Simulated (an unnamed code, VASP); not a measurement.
## One calculation of AlB3Sb4, two programs

```
B Sb Al
1.0
     3.85195    0.00000    0.00000
     0.00000    3.85195    0.00000
     0.00000    0.00000   11.15006
B Sb Al
3 4 1
Direct
  0.00000 0.00000 0.77047
  0.50000 0.50000 0.00000
  0.00000 0.00000 0.22953
  0.00000 0.50000 0.88507
  0.50000 0.00000 0.11493
  0.00000 0.50000 0.34497
  0.50000 0.00000 0.65503
  0.50000 0.50000 0.50000
```

Alike in both runs: task single point; functional PBE; k mesh 6 × 6 × 2; occupations fermi-dirac, width 0.02 eV; non-collinear spin, spin-orbit coupling.

```csv
,VASP,unnamed code
version,VASP 6.6.1,unnamed code
potentials or method,"VASP PAW PBE potentials, release 64 (B, Sb, Al)","plane waves, PAW"
plane-wave cutoff (eV),500,420
valence electrons in the cell,32,72
```

```csv
,VASP,unnamed code,unnamed code less VASP
pressure (GPa),1.6,1.2,-0.39
rms of the force components (eV/Å),0.033,0.032,-0.0004
```

VASP's potentials hold 32 valence electrons a cell and the unnamed code's 72, so a difference there can come from the potentials and not from the codes.

How long it took:

- unnamed code: 22 s of wall time on 4 threads of an Intel Xeon Platinum 8488C (Sapphire Rapids), started by `dft run input.yaml --threads 4 --pin off --max-ram 6451MiB --backend cpu --events-out ev --progress --plain --runs-dir out`.

Each run was timed once on a host shared with other jobs, which can slow it. A run may also have computed things that aren't shown. The unnamed code was a development build. These times show the scale of the cost.
